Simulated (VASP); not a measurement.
A run of VASP 6.6.1 is set up as follows.

File INCAR:

```
SYSTEM = AlGa3N4
PREC = Accurate
ENCUT = 520
EDIFF = 1E-6
ISMEAR = 0
SIGMA = 0.05
LREAL = .False.
LASPH = .True.
NELM = 60
ALGO = Normal
ISIF = 2
LWAVE = .False.
LCHARG = .False.
NBANDS = 41
```

KPOINTS

```
Automatic mesh
0
Gamma
  6 6 6
  0 0 0
```

POSCAR

```
AlGa3N4
1.0
    4.4716853600      0.0000000000      0.0000000000
    0.0000000000      4.4716853600      0.0000000000
    0.0000000000      0.0000000000      4.4716853600
Al Ga N
1 3 4
Direct
    0.0212385772      0.0125482985     -0.0437705276
    0.4695322478      0.5250191167     -0.0294313235
    0.5150313739     -0.0098586481      0.5244618095
   -0.0081558575      0.5158746354      0.5077858948
    0.7604431513      0.7260774905      0.2592450409
    0.7500640009      0.2232658623      0.7697045795
    0.2424721442      0.7704565832      0.7692404202
    0.2493743622      0.2366166615      0.2427641062
```

Potentials or basis: VASP PAW LDA potentials, release 64 (Al, Ga_d, N).

Command:

```bash
$ cat potpaw_LDA.64/Al/POTCAR potpaw_LDA.64/Ga_d/POTCAR potpaw_LDA.64/N/POTCAR > POTCAR
$ mpirun -np 1 vasp_std > vasp.out
```

Question: Estimate the largest force.

Answer: 6.382 eV/Å.

Question: Estimate the pressure.

Answer: 2.7 GPa.

Question: Predict the band gap on the k mesh.

Answer: 1.53 eV (least direct gap 1.53 eV).

Stress tensor (GPa, compression positive):
```
 5.47 -8.66  4.69
-8.66  4.15 -2.16
 4.69 -2.16 -1.58
```

Caveat: the cell differs from its parent crystal (atoms moved at random); the stress differs along the axes, from -2 to 5 GPa; forces of over 1 eV/Å act on the atoms, so gaps and moduli don't describe the material at rest.

The LDA single point behind this (8 atoms in its input) needed 2.9 min of wall time on one MPI rank of Intel Xeon 6975P-C (Granite Rapids). The host was shared with other jobs, which can slow a run.
